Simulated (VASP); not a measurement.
# Sb in VASP: single point with HSE06

Aim: the single point of Sb with HSE06.

All numbers are computed with VASP 6.6.1; they aren't measurements. Logs are shortened: lines on timing, memory, paths and dates and some standing lists are left out, and cuts for length are marked.

## (1) The cell of the first run

The cell holds a slab with vacuum, 2 atoms: a = 4.106 Å, b = 4.176 Å, c = 26.855 Å, α = 90.00°, β = 90.00°, γ = 121.71°.

## (2) Single point, HSE06 (shear xy strain -4.0%)

File POSCAR:

```
Sb
1.0
    4.1051829901     -0.0821036598      0.0000000000
   -2.1236953501      3.5962445865      0.0000000000
    0.0000000000      0.0000000000     26.8552477996
Sb
2
Direct
    0.3365121593      0.6668613099      0.3149868175
    0.6634878407      0.3331386901      0.3749201995
```

File INCAR.step1:

```
SYSTEM = Sb
PREC = Accurate ; ENCUT = 400
EDIFF = 1E-5 ; ISMEAR = 0
SIGMA = 0.01 ; LREAL = .FALSE.
LASPH = .TRUE. ; NELM = 120
ALGO = Normal ; ISIF = 2
LWAVE = .TRUE. ; LCHARG = .FALSE.
LDIPOL = .TRUE. ; IDIPOL = 3
DIPOL = 0.5 0.5 0.345 ; GGA = PE
NBANDS = 22 ; GGA_COMPAT = .FALSE.
NELMDL = -8
```

File INCAR.step2:

```
SYSTEM = Sb
PREC = Accurate ; ENCUT = 400
EDIFF = 1E-6 ; ISMEAR = 0
SIGMA = 0.01 ; LREAL = .FALSE.
LASPH = .TRUE. ; NELM = 120
ALGO = Normal ; ISIF = 2
LWAVE = .FALSE. ; LCHARG = .FALSE.
LDIPOL = .TRUE. ; IDIPOL = 3
DIPOL = 0.5 0.5 0.345 ; GGA = PE
LHFCALC = .TRUE. ; HFSCREEN = 0.2079
PRECFOCK = Normal ; ISTART = 1
NBANDS = 22 ; GGA_COMPAT = .FALSE.
```

File KPOINTS:

```
Automatic mesh
0
G
  6 6 1
  0 0 0
```

Potentials or basis: VASP PAW PBE potentials, release 64 (Sb_d_GW).

Run with:

```console
$ cat potpaw_PBE.64/Sb_d_GW/POTCAR > POTCAR
$ cp INCAR.step1 INCAR
$ mpirun -np 1 vasp_std > vasp.out
$ cp INCAR.step2 INCAR
$ mpirun -np 1 vasp_std > vasp.out
```

OUTCAR:

```text
SYSTEM = Sb
   PREC = Accurate
   ENCUT = 400
   EDIFF = 1E-6
   ISMEAR = 0
   LREAL = .FALSE.
   LASPH = .TRUE.
   NELM = 120
   ISIF = 2
   GGA = PE
   LHFCALC = .TRUE.
   HFSCREEN = 0.2079
   PRECFOCK = Normal
   ISTART = 1

 ion  position               nearest neighbor table
   1  0.337  0.667  0.315-   2 2.85   2 2.87   2 2.88
   2  0.663  0.333  0.375-   1 2.85   1 2.87   1 2.88

  LATTYP: Found a simple monoclinic cell.
 ALAT       =     4.0342880066
 B/A-ratio  =     6.6567502756
 C/A-ratio  =     1.0177766034
 COS(beta)  =    -0.4736455831

  Lattice vectors:

 A1 = (   1.9814876400,   3.5141409267,   0.0000000000)
 A2 = (   0.0000000000,   0.0000000000, -26.8552477996)
 A3 = (  -4.1051829901,   0.0821036598,   0.0000000000)

Analysis of symmetry for initial positions (statically):
=====================================================================
 Subroutine PRICEL returns:
 Original cell was already a primitive cell.

 Routine SETGRP: Setting up the symmetry group for a
 simple monoclinic supercell.

 Subroutine GETGRP returns: Found  2 space group operations
 (whereof  1 operations were pure point group operations)
 out of a pool of  4 trial point group operations.

The static configuration has the point symmetry C_1 .
 The point group associated with its full space group is S_2 .

Analysis of symmetry for dynamics (positions and initial velocities):
=====================================================================
 Subroutine PRICEL returns:
 Original cell was already a primitive cell.

 Routine SETGRP: Setting up the symmetry group for a
 simple monoclinic supercell.

 Subroutine GETGRP returns: Found  2 space group operations
 (whereof  1 operations were pure point group operations)
 out of a pool of  4 trial point group operations.

The dynamic configuration has the point symmetry C_1 .
 The point group associated with its full space group is S_2 .

 Subroutine INISYM returns: Found  2 space group operations
 (whereof  1 operations are pure point group operations),
 and found     1 'primitive' translations

----------------------------------------------------------------------------------------

                                     Primitive cell

  volume of cell :     391.7880

  direct lattice vectors                    reciprocal lattice vectors
     4.105182990 -0.082103660  0.000000000     0.246505890  0.145569468  0.000000000
    -2.123695350  3.596244587  0.000000000     0.005627825  0.281391257  0.000000000
     0.000000000  0.000000000 26.855247800     0.000000000  0.000000000  0.037236670

  length of vectors
     4.106003945  4.176488605 26.855247800     0.286278927  0.281447530  0.037236670

  position of ions in fractional coordinates (direct lattice)
     0.336512159  0.666861310  0.314986817
     0.663487841  0.333138690  0.374920199

  ion indices of the primitive-cell ions
   primitive index   ion index
                 1           1
                 2           2

----------------------------------------------------------------------------------------

 KPOINTS: Automatic mesh

Automatic generation of k-mesh.
 Grid dimensions read from file:
 generate k-points for:    6    6    1

 Generating k-lattice:

  Cartesian coordinates                     Fractional coordinates (reciprocal lattice)
     0.041084315  0.024261578  0.000000000     0.166666667  0.000000000  0.000000000
     0.000937971  0.046898543  0.000000000     0.000000000  0.166666667  0.000000000
     0.000000000  0.000000000  0.037236670     0.000000000  0.000000000  1.000000000

  Length of vectors
     0.047713154  0.046907922  0.037236670

  Shift w.r.t. Gamma in fractional coordinates (k-lattice)
     0.000000000  0.000000000  0.000000000

 Subroutine IBZKPT returns following result:
 ===========================================

 Found     20 irreducible k-points:

 Following reciprocal coordinates:
            Coordinates               Weight
  0.000000  0.000000  0.000000      1.000000
  0.166667 -0.000000  0.000000      2.000000
  0.333333 -0.000000  0.000000      2.000000
  0.500000 -0.000000  0.000000      1.000000
 -0.000000  0.166667  0.000000      2.000000
  0.166667  0.166667  0.000000      2.000000
[... 12 lines left out ...]
  0.333333  0.500000  0.000000      2.000000
  0.500000  0.500000  0.000000      1.000000
   k-points           NKPTS =     20   k-points in BZ     NKDIM =     36   number of bands    NBANDS=     22
   number of dos      NEDOS =    301   number of ions     NIONS =      2
   total plane-waves  NPLWV = 141120
   dimension x,y,z NGX =    28 NGY =   28 NGZ =  180
   dimension x,y,z NGXF=    56 NGYF=   56 NGZF=  360
   ions per type =               2
   NGX,Y,Z   is equivalent  to a cutoff of  11.34, 11.15, 11.14 a.u.
   NGXF,Y,Z  is equivalent  to a cutoff of  22.67, 22.29, 22.29 a.u.
 SYSTEM =  Sb
   PREC   = accura    normal or accurate (medium, high low for compatibility)
   ISTART =      1    job   : 0-new  1-cont  2-samecut
   ICHARG =      0    charge: 1-file 2-atom 10-const
   ISPIN  =      1    spin polarized calculation?
   LNONCOLLINEAR =      F non collinear calculations
   LSORBIT =      F    spin-orbit coupling
   LASPH  =      T    aspherical Exc in radial PAW
   ENCUT  =  400.0 eV  29.40 Ry    5.42 a.u.   6.70  6.81 43.79*2*pi/ulx,y,z
   NELM   =    120;   NELMIN=  2; NELMDL=  0     # of ELM steps
   EDIFF  = 0.1E-05   stopping-criterion for ELM
   LREAL  =      F    real-space projection
   EDIFFG = 0.1E-04   stopping-criterion for IOM
   NSW    =      0    number of steps for IOM
   IBRION =     -1    ionic relax: 0-MD 1-quasi-New 2-CG
   NFREE  =      0    steps in history (QN), initial steepest desc. (CG)
   ISIF   =      2    stress and relaxation
   ISYM   =      3    0-nonsym 1-usesym 2-fastsym
   POTIM  = 0.5000    time-step for ionic-motion
   TEBEG  =    0.0;   TEEND  =   0.0 temperature during run
   PSTRESS=    0.0 pullay stress
   NELECT =      30.0000    total number of electrons
   NUPDOWN=      -1.0000    fix difference up-down
   EMIN   =  10.00;   EMAX   =-10.00  energy-range for DOS
   EFERMI =   0.00;   METHOD = LEGACY
   ISMEAR =     0;   SIGMA  =   0.01  broadening in eV -4-tet -1-fermi 0-gaus
   EFERMI_NEDOS =   21; number of points for ismear=-14 and -15
   IALGO  =     38    algorithm
   IMIX   =      1    mixing-type and parameters
     AMIX     =   0.40;   BMIX     =  1.00
     AMIX_MAG =   1.60;   BMIX_MAG =  1.00
  volume/ion in A,a.u.               =     195.89      1321.96
  Fermi-wavevector in a.u.,A,eV,Ry     =   0.695182  1.313703  6.575388  0.483277
  Thomas-Fermi vector in A             =   1.777882
   LORBIT       =      0    0 simple, 1 ext, 2 COOP (PROOUT), +10 PAW based schemes
   GGA     = PE    functional components
   LHFCALC =     T    Hartree Fock is set to
   PRECFOCK=normal    Normal, Fast or Accurate (Low or Medium for compatibility)
   ENCUT4O =  -1.0   cutoff for four orbital integrals eV
   NKREDX  =     1    reduce k-point grid by
   NKREDY  =     1    reduce k-point grid by
   NKREDZ  =     1    reduce k-point grid by
   AEXX    =    0.2500 exact exchange contribution
   HFSCREEN=    0.2079 screening length (either q_TF or 0.3 A-1)
   HFSCREENC=   0.2079 screening length for correlation (either q_TF or 0.3 A-1)
   ENCUTFOCK=  -1.0 apply spherical cutoff to Coloumb kernel
   IVDW    =     0    specifies the selected vdW correction
   LEPSILON=     F    determine dielectric tensor
   LRPA    =     F    only Hartree local field effects (RPA)
 non-spin polarized calculation
 Gauss-broadening in eV      SIGMA  =   0.01
  energy-cutoff  :      400.00
  volume of cell :      391.79
 maximum number of plane-waves:      7159
  NGX = 24; NGY = 24; NGZ =140

 number of electron      29.9999993 magnetization

 dipolmoment           0.000000      0.000000     -0.000001 electrons x Angstroem

 Free energy of the ion-electron system (eV)
  ---------------------------------------------------
  ext. energy  EPLUGINS =         0.00000000
  ---------------------------------------------------
  free energy    TOTEN  =        -9.69786972 eV

  energy without entropy =       -9.69786972  energy(sigma->0) =       -9.69786972

 E-fermi :  -3.5654     XC(G=0):  -1.6987

 val. band max:       -3.6159630372   @ k =   0.0000   0.0000   0.0000
 cond. band min:      -2.0900470590   @ k =   0.3333  -0.0000   0.0000
 fundamental gap:      1.5259159782
 Fermi energy:        -3.5653985518

 k-point     1 :       0.0000    0.0000    0.0000
  band No.  band energies     occupation
      1     -34.5983      2.00000
      2     -34.5923      2.00000
      3     -34.5153      2.00000
      4     -34.5085      2.00000
      5     -34.4572      2.00000
      6     -34.3870      2.00000
[... 14 lines left out ...]
     21       1.7069      0.00000
     22       2.0229      0.00000

 k-point     2 :       0.1667   -0.0000    0.0000
  band No.  band energies     occupation
      1     -34.5905      2.00000
      2     -34.5823      2.00000
      3     -34.5077      2.00000
      4     -34.5035      2.00000
      5     -34.4529      2.00000
      6     -34.3923      2.00000
[... 14 lines left out ...]
     21       2.0432      0.00000
     22       2.3676      0.00000

 k-point     3 :       0.3333   -0.0000    0.0000
  band No.  band energies     occupation
      1     -34.5856      2.00000
      2     -34.5443      2.00000
      3     -34.5016      2.00000
      4     -34.4767      2.00000
      5     -34.4405      2.00000
      6     -34.4131      2.00000
[... 14 lines left out ...]
     21       2.9384      0.00000
     22       3.3398      0.00000

 k-point     4 :       0.5000   -0.0000    0.0000
  band No.  band energies     occupation
      1     -34.5831      2.00000
      2     -34.5242      2.00000
      3     -34.4823      2.00000
      4     -34.4443      2.00000
      5     -34.4426      2.00000
      6     -34.4408      2.00000
[... 14 lines left out ...]
     21       3.9477      0.00000
     22       4.2056      0.00000

 k-point     5 :      -0.0000    0.1667    0.0000
  band No.  band energies     occupation
      1     -34.5941      2.00000
      2     -34.5794      2.00000
      3     -34.5107      2.00000
      4     -34.5004      2.00000
      5     -34.4529      2.00000
      6     -34.3936      2.00000
[... 14 lines left out ...]
     21       2.0336      0.00000
     22       2.3543      0.00000

 k-point     6 :       0.1667    0.1667    0.0000
  band No.  band energies     occupation
      1     -34.5883      2.00000
      2     -34.5532      2.00000
      3     -34.5010      2.00000
      4     -34.4899      2.00000
      5     -34.4422      2.00000
      6     -34.4096      2.00000
[... 14 lines left out ...]
     21       2.5948      0.00000
     22       3.0260      0.00000

 k-point     7 :       0.3333    0.1667    0.0000
  band No.  band energies     occupation
      1     -34.5852      2.00000
      2     -34.5142      2.00000
      3     -34.4876      2.00000
      4     -34.4666      2.00000
      5     -34.4424      2.00000
      6     -34.4257      2.00000
[... 224 lines left out ...]
      6     -34.4093      2.00000
[... 14 lines left out ...]
     21       2.5797      0.00000
     22       2.9687      0.00000

 k-point    17 :      -0.0000    0.5000    0.0000
  band No.  band energies     occupation
      1     -34.5872      2.00000
      2     -34.5257      2.00000
      3     -34.4789      2.00000
      4     -34.4442      2.00000
      5     -34.4430      2.00000
      6     -34.4367      2.00000
[... 14 lines left out ...]
     21       3.8431      0.00000
     22       4.1541      0.00000

 k-point    18 :       0.1667    0.5000    0.0000
  band No.  band energies     occupation
      1     -34.5888      2.00000
      2     -34.5159      2.00000
      3     -34.4894      2.00000
      4     -34.4610      2.00000
      5     -34.4375      2.00000
      6     -34.4268      2.00000
[... 14 lines left out ...]
     21       3.7067      0.00000
     22       4.0153      0.00000

 k-point    19 :       0.3333    0.5000    0.0000
  band No.  band energies     occupation
      1     -34.5904      2.00000
      2     -34.5180      2.00000
      3     -34.4854      2.00000
      4     -34.4614      2.00000
      5     -34.4368      2.00000
      6     -34.4258      2.00000
[... 14 lines left out ...]
     21       3.6858      0.00000
     22       4.0067      0.00000

 k-point    20 :       0.5000    0.5000    0.0000
  band No.  band energies     occupation
      1     -34.5906      2.00000
      2     -34.5273      2.00000
      3     -34.4738      2.00000
      4     -34.4450      2.00000
      5     -34.4406      2.00000
      6     -34.4350      2.00000
[... 14 lines left out ...]
     21       3.7385      0.00000
     22       4.1087      0.00000

------------------------ aborting loop because EDIFF is reached ----------------------------------------

 vacuum level on the upper side and lower side of the slab       (xc-potential included)         0.001         0.001

  FORCE on cell =-STRESS in cart. coord.  units (eV):
  Direction    XX          YY          ZZ          XY          YZ          ZX
  --------------------------------------------------------------------------------------
  -------------------------------------------------------------------------------------
  Total       -0.3841963     -0.3398576     -0.3695280      0.5317812      0.0000474      0.0020273
  in kB       -1.5711319     -1.3898135     -1.5111474      2.1746656      0.0001939      0.0082906
  external PRESSURE =      -1.4906976 kB  Pullay stress =       0.0000000 kB

 VOLUME and BASIS-vectors are now :
 -----------------------------------------------------------------------------
  energy-cutoff  :      400.00
  volume of cell :      391.79
      direct lattice vectors                 reciprocal lattice vectors
     4.105182990 -0.082103660  0.000000000     0.246505890  0.145569468  0.000000000
    -2.123695350  3.596244587  0.000000000     0.005627825  0.281391257  0.000000000
     0.000000000  0.000000000 26.855247800     0.000000000  0.000000000  0.037236670

 POSITION                                       TOTAL-FORCE (eV/Angst)
 -----------------------------------------------------------------------------------
     -0.03477      2.37057      8.45905        -0.000635     -0.001319      0.117849
      2.01625      1.14357     10.06857         0.000635      0.001319     -0.117849
 -----------------------------------------------------------------------------------
    total drift:                               -0.000042     -0.000006     -0.000052

  FREE ENERGIE OF THE ION-ELECTRON SYSTEM (eV)
  ---------------------------------------------------
  free  energy   TOTEN  =        -9.6978697203 eV

  energy  without entropy=       -9.6978697203  energy(sigma->0) =       -9.69786972

 vacuum level on the upper side and lower side of the slab         1.466         1.466
```

It took 47 min on 1 thread of Intel Xeon 6975P-C (Granite Rapids), shared host; peak memory 0.62 GiB.

What came out:

```
Free energy            : -9.6979 eV
Largest force          : 0.118 eV/Å
Band gap on the k mesh : 1.53 eV (least direct gap 2.05 eV)
```

Forces in eV/Å, atoms in the order of the input:
```
Sb  -0.001 -0.001  0.118
Sb   0.001  0.001 -0.118
```

Caveat: the cell differs from its parent crystal (shear xy strain -4.0%); the PAW data sets were made with another functional, which shifts forces and pressure a little; spin-orbit coupling is left out, which moves the levels of the heavy elements.
